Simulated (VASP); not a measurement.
Write the native input for VASP 6.6.1 that does the following.

| Quantity | Value |
| --- | --- |
| Task | relaxation of cell and atoms |
| Functional | LDA |
| Potentials or basis | VASP PAW LDA potentials, release 64 (Be, Te) |
| Cutoff | 600 eV |
| k mesh | 8 × 8 × 8 |
| Occupations | gaussian, width 0.02 eV |
| Spin | no spin polarisation |
| Dipole correction | no |
| Further INCAR settings | ALGO = Normal; EDIFF = 1e-07; IBRION = 2; EDIFFG = -0.002; NSW = 100; ISIF = 3 |

The structure of BeTe lies in POSCAR:

```
BeTe
1.0
    0.0000000000      2.8100000000      2.8100000000
    2.8100000000      0.0000000000      2.8100000000
    2.8100000000      2.8100000000      0.0000000000
Be Te
1 1
Direct
    0.0000000000      0.0000000000      0.0000000000
    0.2500000000      0.2500000000      0.2500000000
```

The input as run:

INCAR

```
  PREC = Accurate
  ENCUT = 600
  EDIFF = 1E-7
  ISMEAR = 0
  SIGMA = 0.02
  LREAL = F
  LASPH = T
  NELM = 120
  ALGO = Normal
  ISIF = 3
  LWAVE = F
  LCHARG = F
  IBRION = 2
  NSW = 100
  EDIFFG = -0.002
  GGA_COMPAT = F
  NELMIN = 4
```

KPOINTS

```
Automatic mesh
0
Gamma
  8 8 8
```

Potentials or basis: VASP PAW LDA potentials, release 64 (Be, Te).

Launch:

```sh
$ cat potpaw_LDA.64/Be/POTCAR potpaw_LDA.64/Te/POTCAR > POTCAR
$ mpirun -np 1 vasp_std > vasp.out
```

It gave:

| Property | Result |
| --- | --- |
| Relaxed volume | 21.51 Å³/atom |
| Relaxed cell | a = 3.933 Å, b = 3.933 Å, c = 3.933 Å, α = 60.00°, β = 60.00°, γ = 60.00° |
| Space group after relaxing (to 0.1 Å) | F-43m (No. 216) |
| Energy gained by relaxing | 4.0 meV/atom |
| Ionic steps | 3 |
| Pressure after relaxing | 0.0 GPa |
| Band gap on the k mesh | 1.78 eV (least direct gap 3.55 eV) |

Caveat: spin-orbit coupling is left out, which moves the levels of the heavy elements.

Run time: 35 s on 1 thread of Intel Xeon 8259CL, on a shared host, peak memory 0.16 GiB.
